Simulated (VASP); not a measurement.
A run of VASP 6.6.1 is set up as follows.

The input INCAR:

```
SYSTEM = BaTiO3
PREC = Accurate
ENCUT = 600
EDIFF = 1E-6
ISMEAR = 0
SIGMA = 0.02
LREAL = .False.
LASPH = .True.
NELM = 120
ALGO = Normal
ISIF = 2
LWAVE = .False.
LCHARG = .False.
GGA = CA
NBANDS = 28
GGA_COMPAT = .False.
```

File KPOINTS:

```
regular mesh
0
Gamma
  8 8 8
  0 0 0
```

File POSCAR:

```
BaTiO3
1.0
    3.9351220008      0.0000000000      0.0000000000
    0.0000000000      3.9351220008      0.0000000000
    0.0000000000      0.0000000000      3.9351220008
Ba Ti O
1 1 3
Direct
    0.0000000000      0.0000000000      0.0000000000
    0.5000000000      0.5000000000      0.5000000000
    0.5000000000      0.5000000000      0.0000000000
    0.0000000000      0.5000000000      0.5000000000
    0.5000000000      0.0000000000      0.5000000000
```

Potentials or basis: VASP PAW LDA potentials, release 64 (Ba_sv, Ti_sv, O).

Run with:

```console
$ cat potpaw_LDA.64/Ba_sv/POTCAR potpaw_LDA.64/Ti_sv/POTCAR potpaw_LDA.64/O/POTCAR > POTCAR
$ mpirun -np 1 vasp_std > vasp.out
```

Problem. Estimate the band gap on the k mesh.

Solution. 1.75 eV (least direct gap 1.84 eV).

Problem. Predict the pressure.

Solution. 2.3 GPa.

Caveat: spin-orbit coupling is left out, which moves the levels of the heavy elements. A k mesh can miss the band edges.

The LDA single point behind this (5 atoms in its input) took 86 s on one MPI rank of Intel Xeon 8481C. The host was shared with other jobs, which can slow a run.
